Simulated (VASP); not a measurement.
# K (P6_3/mmc) in VASP: relaxation of cell and atoms with PBEsol

Aim: the relaxation of cell and atoms of K with PBEsol.

Program: VASP 6.6.1. These are calculated values, not measurements. Logs are shortened: lines on timing, memory, paths and dates and some standing lists are left out, and cuts for length are marked.

### Step 1. The cell of the first run

Symmetry: P6_3/mmc, No. 194, hexagonal system. The conventional cell has a = 4.670 Å, b = 4.670 Å, c = 14.853 Å, α = 90.00°, β = 90.00°, γ = 120.00°.

This isn't the form of K at room conditions, which is bcc.

### Step 2. Relaxation of cell and atoms, PBEsol

INCAR reads:

```
  PREC = Accurate
  ENCUT = 600
  EDIFF = 1E-6
  ISMEAR = 0
  SIGMA = 0.1
  LREAL = F
  LASPH = T
  NELM = 80
  ALGO = Fast
  ISIF = 3
  LWAVE = F
  LCHARG = F
  GGA = PS
  IBRION = 2
  NSW = 80
  EDIFFG = -0.01
```

KPOINTS reads:

```
Automatic mesh
0
Gamma
  12 12 4
```

POSCAR reads:

```
K
1.0
    4.6695985644      0.0000000001      0.0000000000
   -2.3347992823      4.0439909822      0.0000000000
    0.0000000000      0.0000000000     14.8532172707
K
4
Direct
    0.0000000000      0.0000000000      0.0000000000
    0.3333333333      0.6666666667      0.2500000000
    0.0000000000      0.0000000000      0.5000000000
    0.6666666667      0.3333333333      0.7500000000
```

Potentials or basis: VASP PAW PBE potentials, release 64 (K_sv).

Command:

```bash
cat potpaw_PBE.64/K_sv/POTCAR > POTCAR
mpirun -np 1 vasp_std > vasp.out
```

OUTCAR:

```text
PREC = Accurate
   ENCUT = 600
   EDIFF = 1E-6
   ISMEAR = 0
   LREAL = F
   LASPH = T
   NELM = 80
   ISIF = 3
   GGA = PS
   IBRION = 2
   NSW = 80
   EDIFFG = -0.01

 ion  position               nearest neighbor table
   1  0.000  0.000  0.000-
   2  0.333  0.667  0.250-
   3  0.000  0.000  0.500-
   4  0.667  0.333  0.750-

  LATTYP: Found a hexagonal cell.
 ALAT       =     4.6695985644
 C/A-ratio  =     3.1808338695

  Lattice vectors:

 A1 = (   4.6695985644,   0.0000000001,   0.0000000000)
 A2 = (  -2.3347992823,   4.0439909822,   0.0000000000)
 A3 = (   0.0000000000,   0.0000000000,  14.8532172707)

Analysis of symmetry for initial positions (statically):
=====================================================================
 Subroutine PRICEL returns:
 Original cell was already a primitive cell.

 Routine SETGRP: Setting up the symmetry group for a
 hexagonal supercell.

 Subroutine GETGRP returns: Found 24 space group operations
 (whereof 12 operations were pure point group operations)
 out of a pool of 24 trial point group operations.

The static configuration has the point symmetry D_3d.
 The point group associated with its full space group is D_6h.

Analysis of symmetry for dynamics (positions and initial velocities):
=====================================================================
 Subroutine PRICEL returns:
 Original cell was already a primitive cell.

 Routine SETGRP: Setting up the symmetry group for a
 hexagonal supercell.

 Subroutine GETGRP returns: Found 24 space group operations
 (whereof 12 operations were pure point group operations)
 out of a pool of 24 trial point group operations.

The dynamic configuration has the point symmetry D_3d.
 The point group associated with its full space group is D_6h.

 Subroutine INISYM returns: Found 24 space group operations
 (whereof 12 operations are pure point group operations),
 and found     1 'primitive' translations

----------------------------------------------------------------------------------------

                                     Primitive cell

  volume of cell :     280.4854

  direct lattice vectors                    reciprocal lattice vectors
     4.669598564  0.000000000  0.000000000     0.214151171  0.123640236  0.000000000
    -2.334799282  4.043990982  0.000000000    -0.000000000  0.247280472  0.000000000
     0.000000000  0.000000000 14.853217271     0.000000000  0.000000000  0.067325481

  length of vectors
     4.669598564  4.669598564 14.853217271     0.247280472  0.247280472  0.067325481

  position of ions in fractional coordinates (direct lattice)
     0.000000000  0.000000000  0.000000000
     0.333333333  0.666666667  0.250000000
     0.000000000  0.000000000  0.500000000
     0.666666667  0.333333333  0.750000000

  ion indices of the primitive-cell ions
   primitive index   ion index
                 1           1
                 2           2
                 3           3
                 4           4

----------------------------------------------------------------------------------------

 KPOINTS: Automatic mesh

Automatic generation of k-mesh.
 Grid dimensions read from file:
 generate k-points for:   12   12    4

 Generating k-lattice:

  Cartesian coordinates                     Fractional coordinates (reciprocal lattice)
     0.017845931  0.010303353  0.000000000     0.083333333  0.000000000  0.000000000
    -0.000000000  0.020606706  0.000000000     0.000000000  0.083333333  0.000000000
     0.000000000  0.000000000  0.016831370     0.000000000  0.000000000  0.250000000

  Length of vectors
     0.020606706  0.020606706  0.016831370

  Shift w.r.t. Gamma in fractional coordinates (k-lattice)
     0.000000000  0.000000000  0.000000000

 Subroutine IBZKPT returns following result:
 ===========================================

 Found     57 irreducible k-points:

 Following reciprocal coordinates:
            Coordinates               Weight
  0.000000  0.000000  0.000000      1.000000
  0.083333  0.000000  0.000000      6.000000
  0.166667  0.000000  0.000000      6.000000
  0.250000  0.000000  0.000000      6.000000
  0.333333  0.000000  0.000000      6.000000
  0.416667  0.000000  0.000000      6.000000
[... 16 lines left out ...]
  0.250000  0.000000  0.250000     12.000000
  0.333333  0.000000  0.250000     12.000000
 [... further k-points ...]
   k-points           NKPTS =     57   k-points in BZ     NKDIM =     57   number of bands    NBANDS=     22
   number of dos      NEDOS =    301   number of ions     NIONS =      4
   total plane-waves  NPLWV = 192000
   dimension x,y,z NGX =    40 NGY =   40 NGZ =  120
   dimension x,y,z NGXF=    80 NGYF=   80 NGZF=  240
   ions per type =               4
   NGX,Y,Z   is equivalent  to a cutoff of  14.24, 14.24, 13.43 a.u.
   NGXF,Y,Z  is equivalent  to a cutoff of  28.48, 28.48, 26.86 a.u.
 SYSTEM =  unknown system
   PREC   = accura    normal or accurate (medium, high low for compatibility)
   ISTART =      0    job   : 0-new  1-cont  2-samecut
   ICHARG =      2    charge: 1-file 2-atom 10-const
   ISPIN  =      1    spin polarized calculation?
   LNONCOLLINEAR =      F non collinear calculations
   LSORBIT =      F    spin-orbit coupling
   LASPH  =      T    aspherical Exc in radial PAW
   ENCUT  =  600.0 eV  44.10 Ry    6.64 a.u.   9.33  9.33 29.67*2*pi/ulx,y,z
   NELM   =     80;   NELMIN=  2; NELMDL= -5     # of ELM steps
   EDIFF  = 0.1E-05   stopping-criterion for ELM
   LREAL  =      F    real-space projection
   EDIFFG = -.1E-01   stopping-criterion for IOM
   NSW    =     80    number of steps for IOM
   IBRION =      2    ionic relax: 0-MD 1-quasi-New 2-CG
   NFREE  =      1    steps in history (QN), initial steepest desc. (CG)
   ISIF   =      3    stress and relaxation
   ISYM   =      2    0-nonsym 1-usesym 2-fastsym
   POTIM  = 0.5000    time-step for ionic-motion
   TEBEG  =    0.0;   TEEND  =   0.0 temperature during run
   PSTRESS=    0.0 pullay stress
   NELECT =      36.0000    total number of electrons
   NUPDOWN=      -1.0000    fix difference up-down
   EMIN   =  10.00;   EMAX   =-10.00  energy-range for DOS
   EFERMI =   0.00;   METHOD = LEGACY
   ISMEAR =     0;   SIGMA  =   0.10  broadening in eV -4-tet -1-fermi 0-gaus
   EFERMI_NEDOS =   21; number of points for ismear=-14 and -15
   IALGO  =     68    algorithm
   IMIX   =      4    mixing-type and parameters
     AMIX     =   0.40;   BMIX     =  1.00
     AMIX_MAG =   1.60;   BMIX_MAG =  1.00
  volume/ion in A,a.u.               =      70.12       473.20
  Fermi-wavevector in a.u.,A,eV,Ry     =   0.825795  1.560526  9.278321  0.681937
  Thomas-Fermi vector in A             =   1.937716
   LORBIT       =      0    0 simple, 1 ext, 2 COOP (PROOUT), +10 PAW based schemes
   GGA     = PS    functional components
   LHFCALC =     F    Hartree Fock is set to
   AEXX    =    0.0000 exact exchange contribution
   IVDW    =     0    specifies the selected vdW correction
   LEPSILON=     F    determine dielectric tensor
   LRPA    =     F    only Hartree local field effects (RPA)
 conjugate gradient relaxation of ions
 non-spin polarized calculation
 RMM-DIIS sequential band-by-band and
 Gauss-broadening in eV      SIGMA  =   0.10
  energy-cutoff  :      600.00
  volume of cell :      280.49
 maximum number of plane-waves:      9413
 NGX is ok and might be reduce to    40
   NGX = 19   NGY = 19   NGZ = 59

--------------------------------------- Ionic step        1  -------------------------------------------

 number of electron      35.9999998 magnetization

 Free energy of the ion-electron system (eV)
  ---------------------------------------------------
  ext. energy  EPLUGINS =         0.00000000
  ---------------------------------------------------
  free energy    TOTEN  =        -4.54329307 eV

  energy without entropy =       -4.53076236  energy(sigma->0) =       -4.53702771

------------------------ aborting loop because EDIFF is reached ----------------------------------------

  FORCE on cell =-STRESS in cart. coord.  units (eV):
  Direction    XX          YY          ZZ          XY          YZ          ZX
  --------------------------------------------------------------------------------------
  -------------------------------------------------------------------------------------
  Total        0.0290302      0.0290302      0.2241642     -0.0000000     -0.0000000      0.0000000
  in kB        0.1658248      0.1658248      1.2804619     -0.0000000     -0.0000000      0.0000000
  external PRESSURE =       0.5373705 kB  Pullay stress =       0.0000000 kB
[... 175 lines left out ...]
  energy  without entropy=       -4.5321673285  energy(sigma->0) =       -4.53856816

--------------------------------------- Ionic step        6  -------------------------------------------

 number of electron      35.9999998 magnetization

 Free energy of the ion-electron system (eV)
  ---------------------------------------------------
  ext. energy  EPLUGINS =         0.00000000
  ---------------------------------------------------
  free energy    TOTEN  =        -4.54508697 eV

  energy without entropy =       -4.53226824  energy(sigma->0) =       -4.53867761

 E-fermi :  -0.1027     XC(G=0):  -5.7715

 val. band max:       -0.1136987505   @ k =   0.2500   0.2500   0.2500
 cond. band min:      -0.0777045943   @ k =   0.4167   0.0833   0.5000
 fundamental gap:      0.0359941562
 Fermi energy:        -0.1026544550

 k-point     1 :       0.0000    0.0000    0.0000
  band No.  band energies     occupation
      1     -32.0716      2.00000
      2     -32.0695      2.00000
      3     -32.0690      2.00000
      4     -32.0669      2.00000
      5     -15.6578      2.00000
      6     -15.6198      2.00000
[... 574 lines left out ...]
      6     -15.6385      2.00000
[... 14 lines left out ...]
     21       1.4774      0.00000
     22       1.7526      0.00000

 [... further k-points ...]

------------------------ aborting loop because EDIFF is reached ----------------------------------------

  FORCE on cell =-STRESS in cart. coord.  units (eV):
  Direction    XX          YY          ZZ          XY          YZ          ZX
  --------------------------------------------------------------------------------------
  -------------------------------------------------------------------------------------
  Total       -0.0383371     -0.0383371      0.0065367      0.0000000     -0.0000000     -0.0000000
  in kB       -0.2151639     -0.2151639      0.0366865      0.0000000     -0.0000000     -0.0000000
  external PRESSURE =      -0.1312138 kB  Pullay stress =       0.0000000 kB
[... 19 lines left out ...]
  FREE ENERGIE OF THE ION-ELECTRON SYSTEM (eV)
  ---------------------------------------------------
  free  energy   TOTEN  =        -4.5450869731 eV

  energy  without entropy=       -4.5322682397  energy(sigma->0) =       -4.53867761

 reached required accuracy - stopping structural energy minimisation
```

Wall time 70 min (1 thread of Intel Xeon 8259CL, shared host); peak memory 0.7 GiB.

Results:

```
Free energy                           : -4.5451 eV
Relaxed volume                        : 71.37 Å³/atom
Relaxed cell                          : a = 4.673 Å, b = 4.673 Å, c = 15.093 Å, α = 90.00°, β = 90.00°, γ = 120.00°
Space group after relaxing (to 0.1 Å) : P6_3/mmc (No. 194)
Energy gained by relaxing             : 0.4 meV/atom
Ionic steps                           : 6
Pressure after relaxing               : 0.0 GPa
Band gap on the k mesh                : zero (bands 18 and 19 overlap by 2.34 eV)
```

Step by step:
```csv
step,energy change (eV),largest force (eV/Å),pressure (GPa),volume (Å³)
1,0.0000,0.0000,0.05,280.49
2,-0.0006,0.0000,0.04,281.44
3,-0.0016,0.0000,0.00,284.31
4,-0.0005,0.0000,-0.07,290.09
5,-0.0017,0.0000,-0.02,285.87
6,-0.0018,0.0000,-0.01,285.47
```

Final structure:
```
K
1.0
     4.67338    0.00000    0.00000
    -2.33669    4.04727    0.00000
     0.00000    0.00000   15.09273
K
4
Direct
  0.00000 0.00000 0.00000
  0.33333 0.66667 0.25000
  0.00000 0.00000 0.50000
  0.66667 0.33333 0.75000
```

Levels at points of the mesh, in eV from the Fermi level:
```
           k point  band 16  band 17  band 18  band 19  band 20  band 21
(0.00, 0.00, 0.00)   -15.48    -2.20    -1.46    -1.46     0.35     0.60
(0.50, 0.00, 0.00)   -15.49     0.13     0.20     0.62     0.63     0.82
(0.00, 0.00, 0.50)   -15.48    -2.01    -2.01    -0.60    -0.60     1.66
(0.50, 0.00, 0.50)   -15.49     0.26     0.26     0.37     0.37     1.23
```

Caveat: the PAW data sets were made with another functional, which shifts forces and pressure a little.

The gap in the log of VASP goes by the Fermi energy; the results here count the filled bands.